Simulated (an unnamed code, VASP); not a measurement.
NaP3: VASP beside the unnamed code

```
CELL_PARAMETERS angstrom
5.96120 0.00000 0.00000
-2.98060 5.16255 0.00000
0.00000 0.00000 5.84938
ATOMIC_POSITIONS crystal
Na 0.66667 0.33333 0.50000
Na 0.33333 0.66667 0.50000
P 0.65800 0.65800 0.09659
P 0.34200 0.00000 0.09659
P 0.00000 0.34200 0.09659
P 0.00000 0.65800 0.90341
P 0.65800 0.00000 0.90341
P 0.34200 0.34200 0.90341
```

Alike in both runs: functional PBE; k mesh 6 × 6 × 6; occupations gaussian, width 0.1 eV; no spin polarisation.

The unnamed code relaxed the structure, and its values are those at the end. VASP's run is a single point on that final structure, the one shown.

|  | VASP | unnamed code |
| --- | --- | --- |
| version | VASP 6.6.1 | unnamed code |
| potentials or method | VASP PAW PBE potentials, release 64 (Na_pv, P) | scalar-relativistic, plane waves, PAW |
| plane-wave cutoff (eV) | 520 | 420 |
| valence electrons in the cell | 44 | 48 |

The unnamed code gave:

- gap on the k mesh at the Fermi level (eV): none
- pressure (GPa): 0.0
- rms of the force components (eV/Å): 0.002

What did VASP give for the same quantities?

gap on the k mesh at the Fermi level (eV): none; pressure (GPa): -0.2; rms of the force components (eV/Å): 0.021.

A gap of «none» marks a metal or a gap that the smearing closes. VASP's potentials hold 44 valence electrons a cell and the unnamed code's 48, so a difference there can come from the potentials and not from the codes.

How long it took:

|  | VASP | unnamed code |
| --- | --- | --- |
| wall time | not given | 63 s |
| run on | 1 core | 1 thread |
| processor | virtual AMD Turin | Arm Neoverse V2 |
| launch command | `mpirun -np 1 vasp_std > vasp.out` | `dft run input.yaml --threads 1 --pin off --max-ram 2560MiB --backend cpu --events-out ev --progress --plain --runs-dir out` |

Each run was timed once on a shared host, so it is rough. The unnamed code's time covers its whole relaxation, of 6 steps. The unnamed code was a development build. These times show the scale of the cost.
